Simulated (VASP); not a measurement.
# H (Imma) in VASP: electric field gradients with PBE

Aim: the electric field gradients of H with PBE.

All numbers are computed with VASP 6.6.1; they aren't measurements. Logs are shortened: lines on timing, memory, paths and dates and some standing lists are left out, and cuts for length are marked.

### Step 1. The cell of the first run

It takes space group Imma (No. 74, orthorhombic). Conventional cell: a = 2.130 Å, b = 2.130 Å, c = 3.012 Å, α = 90.00°, β = 90.00°, γ = 90.00°. Within 1.7 Å of H (site symmetry mm2) lie 4 H at 1.28 to 1.33 Å.

### Step 2. Electric field gradients, PBE (atom 2 (H) moved by [0.0, 0.0, 0.05] A)

Input file INCAR:

```
SYSTEM = H
PREC = Accurate ; ENCUT = 1000
EDIFF = 1E-8 ; ISMEAR = -1
SIGMA = 0.05 ; LREAL = .FALSE.
LASPH = .TRUE. ; NELM = 120
ALGO = Normal ; ISIF = 2
LWAVE = .FALSE. ; LCHARG = .FALSE.
GGA = PE ; LEFG = .TRUE.
NBANDS = 8 ; GGA_COMPAT = .FALSE.
```

Input file KPOINTS:

```
regular mesh
0
G
  14 14 14
  0 0 0
```

Input file POSCAR:

```
H
1.0
    0.0000000000      1.5059440058      1.5059440058
    1.5059440058      0.0000000000      1.5059440058
    1.5059440058      1.5059440058      0.0000000000
H
2
Direct
    0.0000000000      0.0000000000      0.0000000000
    0.2666008828      0.2666008828      0.2333991172
```

Potentials or basis: VASP PAW PBE potentials, release 64 (H_h).

The run is started by

```console
$ cat potpaw_PBE.64/H_h/POTCAR > POTCAR
$ mpirun -np 1 vasp_std > vasp.out
```

OUTCAR:

```text
SYSTEM = H
   PREC = Accurate
   ENCUT = 1000
   EDIFF = 1E-8
   ISMEAR = -1
   LREAL = .FALSE.
   LASPH = .TRUE.
   NELM = 120
   ISIF = 2
   GGA = PE

 ion  position               nearest neighbor table
   1  0.000  0.000  0.000-
   2  0.267  0.267  0.233-

  LATTYP: Found a face centered cubic cell.
 ALAT       =     3.0118880116

  Lattice vectors:

 A1 = (   0.0000000000,   1.5059440058,   1.5059440058)
 A2 = (   1.5059440058,   0.0000000000,   1.5059440058)
 A3 = (   1.5059440058,   1.5059440058,   0.0000000000)

Analysis of symmetry for initial positions (statically):
=====================================================================
 Subroutine PRICEL returns:
 Original cell was already a primitive cell.

 Routine SETGRP: Setting up the symmetry group for a
 face centered cubic supercell.

 Subroutine GETGRP returns: Found  8 space group operations
 (whereof  4 operations were pure point group operations)
 out of a pool of 48 trial point group operations.

The static configuration has the point symmetry C_2v.
 The point group associated with its full space group is D_2h.

Analysis of symmetry for dynamics (positions and initial velocities):
=====================================================================
 Subroutine PRICEL returns:
 Original cell was already a primitive cell.

 Routine SETGRP: Setting up the symmetry group for a
 face centered cubic supercell.

 Subroutine GETGRP returns: Found  8 space group operations
 (whereof  4 operations were pure point group operations)
 out of a pool of 48 trial point group operations.

The dynamic configuration has the point symmetry C_2v.
 The point group associated with its full space group is D_2h.

 Subroutine INISYM returns: Found  8 space group operations
 (whereof  4 operations are pure point group operations),
 and found     1 'primitive' translations

----------------------------------------------------------------------------------------

                                     Primitive cell

  volume of cell :       6.8306

  direct lattice vectors                    reciprocal lattice vectors
     0.000000000  1.505944006  1.505944006    -0.332017657  0.332017657  0.332017657
     1.505944006  0.000000000  1.505944006     0.332017657 -0.332017657  0.332017657
     1.505944006  1.505944006  0.000000000     0.332017657  0.332017657 -0.332017657

  length of vectors
     2.129726437  2.129726437  2.129726437     0.575071450  0.575071450  0.575071450

  position of ions in fractional coordinates (direct lattice)
     0.000000000  0.000000000  0.000000000
     0.266600883  0.266600883  0.233399117

  ion indices of the primitive-cell ions
   primitive index   ion index
                 1           1
                 2           2

----------------------------------------------------------------------------------------

 KPOINTS: regular mesh

Automatic generation of k-mesh.
 Grid dimensions read from file:
 generate k-points for:   14   14   14

 Generating k-lattice:

  Cartesian coordinates                     Fractional coordinates (reciprocal lattice)
    -0.023715547  0.023715547  0.023715547     0.071428571  0.000000000  0.000000000
     0.023715547 -0.023715547  0.023715547     0.000000000  0.071428571  0.000000000
     0.023715547  0.023715547 -0.023715547     0.000000000  0.000000000  0.071428571

  Length of vectors
     0.041076532  0.041076532  0.041076532

  Shift w.r.t. Gamma in fractional coordinates (k-lattice)
     0.000000000  0.000000000  0.000000000

 Subroutine IBZKPT returns following result:
 ===========================================

 Found    428 irreducible k-points:

 Following reciprocal coordinates:
            Coordinates               Weight
  0.000000  0.000000  0.000000      1.000000
  0.071429  0.000000  0.000000      4.000000
  0.000000  0.000000  0.071429      4.000000
  0.142857  0.000000  0.000000      4.000000
  0.000000  0.000000  0.142857      4.000000
  0.214286  0.000000  0.000000      4.000000
[... 16 lines left out ...]
  0.000000  0.214286  0.071429      8.000000
  0.071429  0.000000  0.214286      8.000000
 [... further k-points ...]
   k-points           NKPTS =    428   k-points in BZ     NKDIM =    428   number of bands    NBANDS=      8
   number of dos      NEDOS =    301   number of ions     NIONS =      2
   total plane-waves  NPLWV =  13824
   dimension x,y,z NGX =    24 NGY =   24 NGZ =   24
   dimension x,y,z NGXF=    48 NGYF=   48 NGZF=   48
   ions per type =               2
   NGX,Y,Z   is equivalent  to a cutoff of  18.73, 18.73, 18.73 a.u.
   NGXF,Y,Z  is equivalent  to a cutoff of  37.47, 37.47, 37.47 a.u.
 SYSTEM =  H
   PREC   = accura    normal or accurate (medium, high low for compatibility)
   ISTART =      0    job   : 0-new  1-cont  2-samecut
   ICHARG =      2    charge: 1-file 2-atom 10-const
   ISPIN  =      1    spin polarized calculation?
   LNONCOLLINEAR =      F non collinear calculations
   LSORBIT =      F    spin-orbit coupling
   LASPH  =      T    aspherical Exc in radial PAW
   ENCUT  = 1000.0 eV  73.50 Ry    8.57 a.u.   5.49  5.49  5.49*2*pi/ulx,y,z
   NELM   =    120;   NELMIN=  2; NELMDL= -5     # of ELM steps
   EDIFF  = 0.1E-07   stopping-criterion for ELM
   LREAL  =      F    real-space projection
   EDIFFG = 0.1E-06   stopping-criterion for IOM
   NSW    =      0    number of steps for IOM
   IBRION =     -1    ionic relax: 0-MD 1-quasi-New 2-CG
   NFREE  =      0    steps in history (QN), initial steepest desc. (CG)
   ISIF   =      2    stress and relaxation
   ISYM   =      2    0-nonsym 1-usesym 2-fastsym
   POTIM  = 0.5000    time-step for ionic-motion
   TEBEG  =    0.0;   TEEND  =   0.0 temperature during run
   PSTRESS=    0.0 pullay stress
   NELECT =       2.0000    total number of electrons
   NUPDOWN=      -1.0000    fix difference up-down
   EMIN   =  10.00;   EMAX   =-10.00  energy-range for DOS
   EFERMI =   0.00;   METHOD = LEGACY
   ISMEAR =    -1;   SIGMA  =   0.05  broadening in eV -4-tet -1-fermi 0-gaus
   EFERMI_NEDOS =   21; number of points for ismear=-14 and -15
   IALGO  =     38    algorithm
   IMIX   =      4    mixing-type and parameters
     AMIX     =   0.40;   BMIX     =  1.00
     AMIX_MAG =   1.60;   BMIX_MAG =  1.00
  volume/ion in A,a.u.               =       3.42        23.05
  Fermi-wavevector in a.u.,A,eV,Ry     =   1.087091  2.054305 16.078922  1.181767
  Thomas-Fermi vector in A             =   2.223243
   LORBIT       =      0    0 simple, 1 ext, 2 COOP (PROOUT), +10 PAW based schemes
   GGA     = PE    functional components
   LHFCALC =     F    Hartree Fock is set to
   AEXX    =    0.0000 exact exchange contribution
   IVDW    =     0    specifies the selected vdW correction
   LEPSILON=     F    determine dielectric tensor
   LRPA    =     F    only Hartree local field effects (RPA)
 non-spin polarized calculation
  energy-cutoff  :     1000.00
  volume of cell :        6.83
 maximum number of plane-waves:       531
 NGX is ok and might be reduce to    24
   NGX = 11   NGY = 11   NGZ = 11

 number of electron       2.0000000 magnetization

 Free energy of the ion-electron system (eV)
  ---------------------------------------------------
  ext. energy  EPLUGINS =         0.00000000
  ---------------------------------------------------
  free energy    TOTEN  =        -5.22375193 eV

  energy without entropy =       -5.22323743  energy(sigma->0) =       -5.22349468

 E-fermi :   2.0636     XC(G=0): -10.2196

 val. band max:        2.0016973073   @ k =  -0.4286   0.4286   0.0000
 cond. band min:       2.0769954874   @ k =  -0.2857   0.5000   0.2143
 fundamental gap:      0.0752981801
 Fermi energy:         2.0636037095

 k-point     1 :       0.0000    0.0000    0.0000
  band No.  band energies     occupation
      1     -13.2648      2.00000
      2      23.4634      0.00000
      3      32.5110      0.00000
      4      38.9133      0.00000
      5      39.2381      0.00000
      6      39.5151      0.00000
      7      39.7414      0.00000
      8      39.9741      0.00000
[... 243 lines left out ...]
 k-point    24 :       0.0714    0.0000    0.2143
  band No.  band energies     occupation
      1     -11.3813      2.00000
      2      17.6252      0.00000
      3      24.5803      0.00000
      4      32.2587      0.00000
      5      36.4599      0.00000
      6      39.1236      0.00000
      7      42.4173      0.00000
      8      45.9008      0.00000

 [... further k-points ...]

------------------------ aborting loop because EDIFF is reached ----------------------------------------

  FORCE on cell =-STRESS in cart. coord.  units (eV):
  Direction    XX          YY          ZZ          XY          YZ          ZX
  --------------------------------------------------------------------------------------
  -------------------------------------------------------------------------------------
  Total       -0.0056322     -0.0056322      0.0047861      0.3108253      0.0000000      0.0000000
  in kB       -1.3210943     -1.3210943      1.1226374     72.9072089      0.0000000      0.0000000
  external PRESSURE =      -0.5065171 kB  Pullay stress =       0.0000000 kB

 VOLUME and BASIS-vectors are now :
 -----------------------------------------------------------------------------
  energy-cutoff  :     1000.00
  volume of cell :        6.83
      direct lattice vectors                 reciprocal lattice vectors
     0.000000000  1.505944006  1.505944006    -0.332017657  0.332017657  0.332017657
     1.505944006  0.000000000  1.505944006     0.332017657 -0.332017657  0.332017657
     1.505944006  1.505944006  0.000000000     0.332017657  0.332017657 -0.332017657

 POSITION                                       TOTAL-FORCE (eV/Angst)
 -----------------------------------------------------------------------------------
      0.00000      0.00000      0.00000        -0.000000     -0.000000     -0.215244
      0.75297      0.75297      0.80297         0.000000      0.000000      0.215244
 -----------------------------------------------------------------------------------
    total drift:                                0.000000      0.000000     -0.000000

  FREE ENERGIE OF THE ION-ELECTRON SYSTEM (eV)
  ---------------------------------------------------
  free  energy   TOTEN  =        -5.2237519262 eV

  energy  without entropy=       -5.2232374300  energy(sigma->0) =       -5.22349468

 Electric field gradients (V/A^2)
---------------------------------------------------------------------
 ion       V_xx      V_yy      V_zz      V_xy      V_xz      V_yz
---------------------------------------------------------------------
   1       0.004     0.004    -0.007    -0.222    -0.000    -0.000
   2       0.004     0.004    -0.008    -0.222    -0.000    -0.000
---------------------------------------------------------------------

 Electric field gradients after diagonalization (V/A^2)
 (convention: |V_zz| > |V_xx| > |V_yy|)
----------------------------------------------------------------------
 ion       V_xx      V_yy      V_zz     asymmetry (V_yy - V_xx)/ V_zz
----------------------------------------------------------------------
   1      -0.218    -0.007     0.226       0.934
   2      -0.218    -0.008     0.226       0.933
----------------------------------------------------------------------

           NMR quadrupolar parameters

 Cq : quadrupolar parameter    Cq=e*Q*V_zz/h
 eta: asymmetry parameters     (V_yy - V_xx)/ V_zz
 Q  : nuclear electric quadrupole moment in mb (millibarn)
----------------------------------------------------------------------
 ion       Cq(MHz)       eta       Q (mb)
----------------------------------------------------------------------
   1       0.001       0.934       1.000
   2       0.001       0.933       1.000
----------------------------------------------------------------------
```

Run time: 1.8 min. Hardware: 1 thread of AMD EPYC 7R43 (Zen 3), shared host; peak memory 0.13 GiB.

Results:

```yaml
Free_energy: -5.2238 eV
Pressure: -0.1 GPa
Largest_force: 0.215 eV/Å
Band_gap_on_the_k_mesh: zero (bands 1 and 2 overlap by 0.92 eV)
Largest_electric_field_gradient_by_atom: H +0.23 V/Å²
```

Forces on the atoms (eV/Å):
```
H    0.000  0.000 -0.215
H    0.000  0.000  0.215
```

Caveat: the cell differs from its parent crystal (atom 2 (H) moved by [0.0, 0.0, 0.05] A); the nearest neighbours stand farther apart than a usual bond; without QUAD_EFG the Cq values of the log hold for a quadrupole moment of 1 mb, not for the nuclei.

The gap in the log of VASP goes by the Fermi energy; the results here count the filled bands.